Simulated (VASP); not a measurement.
# La8Ga8HO24 (a cell with a defect) in VASP: a series of runs

La8Ga8HO24 (a cell with a defect) is run at these levels: PBEsol; tasks: single point.

Program: VASP 6.6.1. These are calculated values, not measurements. Logs are shortened: lines on timing, memory, paths and dates and some standing lists are left out, and cuts for length are marked.

## Step 1: The cell of the first run

The cell holds a defect, 41 atoms: a = 7.729 Å, b = 7.729 Å, c = 7.729 Å, α = 90.00°, β = 90.00°, γ = 90.00°.

## Step 2: Single point, PBEsol, collinear spin

Contents of INCAR:

```
ALGO = Normal
EDIFF = 1E-6
ENCUT = 520
GGA = PS
GGA_COMPAT = False
ISIF = 2
ISMEAR = -1
ISPIN = 2
ISYM = -1
LASPH = True
LCHARG = False
LMAXMIX = 6
LORBIT = 11
LREAL = Auto
LWAVE = False
MAGMOM = 0 0.111 0 0.111 0 0 0 0 0.111 0.111 0 0 0 0 0 0 0 0 0 0 0.111 0 0 0.111 0.111 0 0 0 0 0 0 0 0 0 0 0 0 0 0 0.111 0.111
NBANDS = 198
NELM = 200
PREC = Accurate
SIGMA = 0.05
```

Contents of KPOINTS:

```
explicit points
1
Reciprocal
  0.25000000   0.25000000   0.25000000 1
```

Contents of POSCAR:

```
La8Ga8HO24
1.0
    7.7293080000      0.0000000000      0.0000000000
    0.0000000000      7.7293080000      0.0000000000
    0.0000000000      0.0000000000      7.7293080000
La Ga O H
8 8 24 1
Direct
    0.9823690000      0.9983910000      0.0092220000
    0.9846150000      0.0049810000      0.5022830000
    0.9928050000      0.4981890000      0.9890890000
    0.9950420000      0.5064360000      0.4976440000
    0.4773240000      0.0011950000      0.0047530000
    0.4968150000      0.9859010000      0.5124180000
    0.5021980000      0.5007100000      0.9940660000
    0.5002990000      0.5059510000      0.4862280000
    0.2367370000      0.2507420000      0.2437120000
    0.2374290000      0.2495820000      0.7556390000
    0.2400900000      0.7516630000      0.2500420000
    0.2404850000      0.7499330000      0.7509700000
    0.7379430000      0.2492620000      0.2496610000
    0.7382900000      0.2494250000      0.7490680000
    0.7424120000      0.7503880000      0.2477850000
    0.7426810000      0.7494550000      0.7520570000
    0.2197450000      0.2060120000      0.9995600000
    0.2244790000      0.7935470000      0.0008850000
    0.2572200000      0.7102590000      0.5002790000
    0.7551070000      0.2877410000      0.0000890000
    0.7297770000      0.2092940000      0.4989200000
    0.7589360000      0.7111100000      0.9999670000
    0.7324290000      0.7799740000      0.5003060000
    0.9875990000      0.2081180000      0.2590660000
    0.9888290000      0.2890710000      0.7384520000
    0.9915960000      0.7920740000      0.2668430000
    0.9913800000      0.7128870000      0.7364260000
    0.4873770000      0.2937170000      0.2285140000
    0.4876450000      0.2124210000      0.7714560000
    0.4905020000      0.7132230000      0.2331810000
    0.4918830000      0.7838320000      0.7697980000
    0.2817020000      0.0038250000      0.2884680000
    0.2104200000      0.0003870000      0.7084640000
    0.1990570000      0.5002970000      0.2148910000
    0.2714130000      0.4998410000      0.7920680000
    0.7041710000      0.9984140000      0.2119990000
    0.7757280000      0.9996400000      0.7804640000
    0.7724190000      0.5007530000      0.2862260000
    0.7036750000      0.4991680000      0.7167580000
    0.2302810000      0.2939180000      0.4997960000
    0.3907430000      0.2464090000      0.4982580000
```

Potentials or basis: VASP PAW PBE potentials, release 64 (La, Ga_d, O, H).

On the command line:

```console
cat potpaw_PBE.64/La/POTCAR potpaw_PBE.64/Ga_d/POTCAR potpaw_PBE.64/O/POTCAR potpaw_PBE.64/H/POTCAR > POTCAR
mpirun -np 1 vasp_std > vasp.out
```

OUTCAR:

```text
EDIFF = 1E-6
   ENCUT = 520
   GGA = PS
   ISIF = 2
   ISMEAR = -1
   ISPIN = 2
   ISYM = -1
   LASPH = True
   LORBIT = 11
   LREAL = Auto
   NELM = 200
   PREC = Accurate

 ion  position               nearest neighbor table
   1  0.982  0.998  0.009-  37 2.38  17 2.44  18 2.45  24 2.52  26 2.55  36 2.66  22 2.81  15 3.24
                            13 3.28
   2  0.985  0.005  0.502-  33 2.36  24 2.45  26 2.45  21 2.52  23 2.61  37 2.69  14 3.29
   3  0.993  0.498  0.989-  34 2.36  22 2.45  20 2.46  25 2.52  27 2.56  35 2.64  10 3.24  12 3.29
                            16 3.30
   4  0.995  0.506  0.498-  38 2.37  27 2.44  40 2.45  25 2.51  19 2.57  34 2.70  39 2.82  11 3.29

   5  0.477  0.001  0.005-  36 2.38  29 2.43  31 2.48  18 2.53  17 2.54  32 2.66   9 3.25  11 3.27
                            10 3.29
   6  0.497  0.986  0.512-  41 2.18  32 2.40  23 2.42  21 2.50  31 2.53  29 2.66  33 2.68  36 2.82
                            19 2.82  16 3.22  12 3.26
   7  0.502  0.501  0.994-  35 2.37  28 2.42  30 2.47  20 2.56  22 2.57  39 2.65  31 2.79  29 2.82
                            16 3.26  14 3.27
   8  0.500  0.506  0.486-  41 2.18  39 2.38  19 2.46  30 2.53  28 2.58  38 2.61  40 2.66  23 2.78
                            15 3.24  13 3.26
   9  0.237  0.251  0.244-  17 1.92  24 1.96  34 1.96  28 1.97  32 1.97  40 2.01   5 3.25
  10  0.237  0.250  0.756-  17 1.92  25 1.95  29 1.96  33 1.97  35 1.97  40 2.01   3 3.24   5 3.29

  11  0.240  0.752  0.250-  26 1.95  18 1.96  30 1.96  19 1.96  34 1.99  32 2.00   5 3.27   4 3.29

  12  0.240  0.750  0.751-  27 1.95  18 1.96  19 1.97  31 1.97  35 1.97  33 1.98   6 3.26   3 3.29
[... 18 lines left out ...]
  26  0.992  0.792  0.267-  11 1.95  15 1.96   2 2.45   1 2.55
  27  0.991  0.713  0.736-  16 1.95  12 1.95   4 2.44   3 2.56
  28  0.487  0.294  0.229-   9 1.97  13 1.97   7 2.42   8 2.58
  29  0.488  0.212  0.771-  10 1.96  14 1.97   5 2.43   6 2.66   7 2.82
  30  0.491  0.713  0.233-  11 1.96  15 1.97   7 2.47   8 2.53
  31  0.492  0.784  0.770-  16 1.96  12 1.97   5 2.48   6 2.53   7 2.79
  32  0.282  0.004  0.288-   9 1.97  11 2.00   6 2.40   5 2.66
  33  0.210  0.000  0.708-  10 1.97  12 1.98   2 2.36   6 2.68
  34  0.199  0.500  0.215-   9 1.96  11 1.99   3 2.36   4 2.70
  35  0.271  0.500  0.792-  10 1.97  12 1.97   7 2.37   3 2.64
  36  0.704  0.998  0.212-  15 1.96  13 1.98   5 2.38   1 2.66   6 2.82
  37  0.776  1.000  0.780-  16 1.96  14 1.97   1 2.38   2 2.69
  38  0.772  0.501  0.286-  15 1.97  13 1.98   4 2.37   8 2.61
  39  0.704  0.499  0.717-  14 1.96  16 1.98   8 2.38   7 2.65   4 2.82
  40  0.230  0.294  0.500-  41 1.29  10 2.01   9 2.01   4 2.45   8 2.66
  41  0.391  0.246  0.498-  40 1.29   6 2.18   8 2.18

IMPORTANT INFORMATION: All symmetrisations will be switched off!
NOSYMM: (Re-)initialisation of all symmetry stuff for point group C_1.

----------------------------------------------------------------------------------------

                                     Primitive cell

  volume of cell :     461.7659

  direct lattice vectors                    reciprocal lattice vectors
     7.729308000  0.000000000  0.000000000     0.129377688  0.000000000  0.000000000
     0.000000000  7.729308000  0.000000000     0.000000000  0.129377688  0.000000000
     0.000000000  0.000000000  7.729308000     0.000000000  0.000000000  0.129377688

  length of vectors
     7.729308000  7.729308000  7.729308000     0.129377688  0.129377688  0.129377688

  position of ions in fractional coordinates (direct lattice)
     0.982369000  0.998391000  0.009222000
     0.984615000  0.004981000  0.502283000
     0.992805000  0.498189000  0.989089000
     0.995042000  0.506436000  0.497644000
     0.477324000  0.001195000  0.004753000
     0.496815000  0.985901000  0.512418000
[... 33 lines left out ...]
     0.230281000  0.293918000  0.499796000
     0.390743000  0.246409000  0.498258000

  ion indices of the primitive-cell ions
   primitive index   ion index
                 1           1
                 2           2
                 3           3
                 4           4
                 5           5
                 6           6
[... 33 lines left out ...]
                40          40
                41          41

----------------------------------------------------------------------------------------

 KPOINTS: explicit points

Read explicit list of k-points.

 Found      1 k-points:

 Following reciprocal coordinates:
            Coordinates               Weight
  0.250000  0.250000  0.250000      1.000000
   k-points           NKPTS =      1   k-points in BZ     NKDIM =      1   number of bands    NBANDS=    198
   number of dos      NEDOS =    301   number of ions     NIONS =     41
   total plane-waves  NPLWV = 216000
   dimension x,y,z NGX =    60 NGY =   60 NGZ =   60
   dimension x,y,z NGXF=   120 NGYF=  120 NGZF=  120
   ions per type =               8   8  24   1
   NGX,Y,Z   is equivalent  to a cutoff of  12.91, 12.91, 12.91 a.u.
   NGXF,Y,Z  is equivalent  to a cutoff of  25.81, 25.81, 25.81 a.u.
 SYSTEM =  unknown system
   PREC   = accura    normal or accurate (medium, high low for compatibility)
   ISTART =      0    job   : 0-new  1-cont  2-samecut
   ICHARG =      2    charge: 1-file 2-atom 10-const
   ISPIN  =      2    spin polarized calculation?
   LNONCOLLINEAR =      F non collinear calculations
   LSORBIT =      F    spin-orbit coupling
   LASPH  =      T    aspherical Exc in radial PAW
   ENCUT  =  520.0 eV  38.22 Ry    6.18 a.u.  14.37 14.37 14.37*2*pi/ulx,y,z
   NELM   =    200;   NELMIN=  2; NELMDL= -5     # of ELM steps
   EDIFF  = 0.1E-05   stopping-criterion for ELM
   LREAL  =      T    real-space projection
   EDIFFG = 0.1E-04   stopping-criterion for IOM
   NSW    =      0    number of steps for IOM
   IBRION =     -1    ionic relax: 0-MD 1-quasi-New 2-CG
   NFREE  =      0    steps in history (QN), initial steepest desc. (CG)
   ISIF   =      2    stress and relaxation
   ISYM   =     -1    0-nonsym 1-usesym 2-fastsym
   POTIM  = 0.5000    time-step for ionic-motion
   TEBEG  =    0.0;   TEEND  =   0.0 temperature during run
   PSTRESS=    0.0 pullay stress
   NELECT =     337.0000    total number of electrons
   NUPDOWN=      -1.0000    fix difference up-down
   EMIN   =  10.00;   EMAX   =-10.00  energy-range for DOS
   EFERMI =   0.00;   METHOD = LEGACY
   ISMEAR =    -1;   SIGMA  =   0.05  broadening in eV -4-tet -1-fermi 0-gaus
   EFERMI_NEDOS =   21; number of points for ismear=-14 and -15
   IALGO  =     38    algorithm
   IMIX   =      4    mixing-type and parameters
     AMIX     =   0.40;   BMIX     =  1.00
     AMIX_MAG =   1.60;   BMIX_MAG =  1.00
  volume/ion in A,a.u.               =      11.26        76.00
  Fermi-wavevector in a.u.,A,eV,Ry     =   1.473932  2.785328 29.558334  2.172476
  Thomas-Fermi vector in A             =   2.588765
   LORBIT       =     11    0 simple, 1 ext, 2 COOP (PROOUT), +10 PAW based schemes
   GGA     = PS    functional components
   LHFCALC =     F    Hartree Fock is set to
   AEXX    =    0.0000 exact exchange contribution
   IVDW    =     0    specifies the selected vdW correction
   LEPSILON=     F    determine dielectric tensor
   LRPA    =     F    only Hartree local field effects (RPA)
 spin polarized calculation
  energy-cutoff  :      520.00
  volume of cell :      461.77
 maximum number of plane-waves:     12452
 NGX is ok and might be reduce to    60
   NGX = 29   NGY = 29   NGZ = 29

 number of electron     337.0000025 magnetization       0.9998297

 Free energy of the ion-electron system (eV)
  ---------------------------------------------------
  ext. energy  EPLUGINS =         0.00000000
  ---------------------------------------------------
  free energy    TOTEN  =      -305.46768046 eV

  energy without entropy =     -305.46759227  energy(sigma->0) =     -305.46763636

 E-fermi :  10.0057     XC(G=0): -12.1976

 val. band max:        9.5370861794   @ k =   0.2500   0.2500   0.2500
 cond. band min:      10.4743306552   @ k =   0.2500   0.2500   0.2500
 fundamental gap:      0.9372444757
 Fermi energy:        10.0057084283

 spin component 1

 k-point     1 :       0.2500    0.2500    0.2500
  band No.  band energies     occupation
      1     -23.0189      1.00000
      2     -22.9768      1.00000
      3     -22.9598      1.00000
      4     -22.9372      1.00000
      5     -22.9149      1.00000
      6     -22.9064      1.00000
[... 172 lines left out ...]
    179      11.8798      0.00000
    180      11.8959      0.00000
 Fermi energy:        10.0057084283

 spin component 2

 k-point     1 :       0.2500    0.2500    0.2500
  band No.  band energies     occupation
      1     -23.0013      1.00000
      2     -22.9554      1.00000
      3     -22.9488      1.00000
      4     -22.9211      1.00000
      5     -22.9022      1.00000
      6     -22.8950      1.00000
[... 172 lines left out ...]
    179      11.8990      0.00000
    180      11.9106      0.00000
 [bands above 180 left out]

------------------------ aborting loop because EDIFF is reached ----------------------------------------

  FORCE on cell =-STRESS in cart. coord.  units (eV):
  Direction    XX          YY          ZZ          XY          YZ          ZX
  --------------------------------------------------------------------------------------
  -------------------------------------------------------------------------------------
  Total       13.9655019     10.1090541     13.9217396     -3.3941110     -2.8577663      1.1531512
  in kB       48.4557466     35.0751278     48.3039056    -11.7764608     -9.9155190      4.0010593
  external PRESSURE =      43.9449267 kB  Pullay stress =       0.0000000 kB

 VOLUME and BASIS-vectors are now :
 -----------------------------------------------------------------------------
  energy-cutoff  :      520.00
  volume of cell :      461.77
      direct lattice vectors                 reciprocal lattice vectors
     7.729308000  0.000000000  0.000000000     0.129377688  0.000000000  0.000000000
     0.000000000  7.729308000  0.000000000     0.000000000  0.129377688  0.000000000
     0.000000000  0.000000000  7.729308000     0.000000000  0.000000000  0.129377688

 POSITION                                       TOTAL-FORCE (eV/Angst)
 -----------------------------------------------------------------------------------
      7.59303      7.71687      0.07128         0.008585      0.003317     -0.004459
      7.61039      0.03850      3.88230         0.012082     -0.005441      0.003528
      7.67370      3.85066      7.64497         0.000302      0.001551      0.004294
      7.69099      3.91440      3.84644         0.007060      0.001599      0.006493
      3.68938      0.00924      0.03674        -0.003259      0.001475      0.001239
      3.84004      7.62033      3.96064         0.001273     -0.022310     -0.000119
[... 33 lines left out ...]
      1.77991      2.27178      3.86308        -0.069273      0.036729     -0.002359
      3.02017      1.90457      3.85119         0.066217     -0.011827     -0.015355
 -----------------------------------------------------------------------------------
    total drift:                               -0.019914      0.015594     -0.008347

  FREE ENERGIE OF THE ION-ELECTRON SYSTEM (eV)
  ---------------------------------------------------
  free  energy   TOTEN  =      -305.4676804605 eV

  energy  without entropy=     -305.4675922653  energy(sigma->0) =     -305.46763636

 total charge

# of ion       s       p       d       f       tot
--------------------------------------------------
    1        2.028   5.688   0.619   0.226   8.561
    2        2.027   5.686   0.614   0.225   8.553
    3        2.029   5.687   0.625   0.226   8.566
    4        2.028   5.685   0.623   0.226   8.562
    5        2.028   5.687   0.619   0.225   8.559
    6        2.032   5.676   0.669   0.240   8.617
[... 33 lines left out ...]
   40        1.573   3.462   0.000   0.000   5.035
   41        0.495   0.044   0.000   0.000   0.539
--------------------------------------------------
tot         59.369 135.453  87.514   1.838 284.174

 magnetization (x)

# of ion       s       p       d       f       tot
--------------------------------------------------
    1        0.000   0.000   0.002   0.001   0.003
    2        0.000   0.000   0.004   0.004   0.008
    3        0.000   0.000   0.002   0.001   0.003
    4        0.003   0.001   0.032   0.010   0.045
    5        0.001  -0.000   0.006   0.003   0.009
    6        0.008   0.007   0.082   0.039   0.136
[... 33 lines left out ...]
   40        0.018   0.152   0.000   0.000   0.170
   41        0.136   0.012   0.000   0.000   0.148
--------------------------------------------------
tot          0.178   0.221   0.187   0.099   0.684
```

Run time: 12 min. Hardware: 1 thread of Intel Xeon Platinum 8488C (Sapphire Rapids), shared host; peak memory 0.76 GiB.

Results:

| Item | Value |
| --- | --- |
| Free energy | -305.4677 eV |
| Pressure | 4.4 GPa |
| Largest force | 0.078 eV/Å |
| Band gap on the k mesh | 0.94 eV |
| Net moment | 1.00 μB per cell |
| Site moments | La +0.00, +0.01, +0.04, +0.14, +0.10 (each value once); Ga -0.00, +0.00 (each value once); O +0.00, +0.01, +0.02, -0.00, +0.17 (each value once); H +0.15 μB |
| Valence electrons inside the program's atomic spheres | La 8.56, 8.55, 8.57, 8.62, 8.59 (each value once); Ga 11.77, 11.75, 11.76, 11.78, 11.79 (each value once); O 5.06, 5.04, 5.03, 5.05 (each value once); H 0.54 |

Forces on the atoms (eV/Å):
```
La   0.009  0.003 -0.004
La   0.012 -0.005  0.004
La   0.000  0.002  0.004
La   0.007  0.002  0.006
La  -0.003  0.001  0.001
La   0.001 -0.022  0.000
La  -0.001 -0.002  0.007
La  -0.006  0.016 -0.008
Ga   0.006  0.001 -0.009
Ga   0.009  0.002  0.008
Ga   0.001  0.000 -0.006
Ga   0.004  0.002  0.007
Ga  -0.013 -0.006 -0.009
Ga  -0.004 -0.005  0.011
Ga  -0.003  0.010 -0.010
Ga   0.003  0.005  0.006
O   -0.016 -0.015  0.004
O   -0.010  0.018  0.009
O    0.014 -0.022 -0.007
O    0.010  0.015 -0.006
O    0.005 -0.009  0.009
O    0.011 -0.014 -0.004
O   -0.013  0.010  0.001
O   -0.013 -0.015  0.018
O   -0.016  0.016 -0.022
O   -0.003  0.013  0.012
O   -0.004 -0.016 -0.013
O    0.003  0.022  0.004
O    0.004 -0.008  0.003
O    0.004 -0.019  0.006
O    0.007  0.013 -0.004
O    0.009 -0.009  0.018
O   -0.004 -0.012 -0.019
O   -0.016  0.007 -0.001
O   -0.003  0.002  0.004
O   -0.001  0.002  0.002
O    0.013  0.002  0.002
O    0.010 -0.007  0.017
O   -0.009 -0.003 -0.022
O   -0.069  0.037 -0.002
H    0.066 -0.012 -0.015
```

Stress tensor (GPa, compression positive):
```
 4.85 -1.18  0.40
-1.18  3.51 -0.99
 0.40 -0.99  4.83
```

Levels at points of the mesh, in eV from the valence-band top:
Spin up:
| k point | band 165 | band 166 | band 167 | band 168 | band 169 | band 170 | band 171 | band 172 | band 173 | band 174 |
| --- | --- | --- | --- | --- | --- | --- | --- | --- | --- | --- |
| (0.25, 0.25, 0.25) | -2.89 | -2.87 | -2.84 | -2.80 | 0.00 | 1.81 | 2.08 | 2.16 | 2.25 | 2.26 |
Spin down:
```
           k point  band 166  band 167  band 168  band 169  band 170  band 171
(0.25, 0.25, 0.25)     -2.86     -2.83     -2.79      0.94      1.83      2.14
```

Caveat: the PAW data sets were made with another functional, which shifts forces and pressure a little; spin-orbit coupling is left out, which moves the levels of the heavy elements.

(Continued in part 2 of 2.)
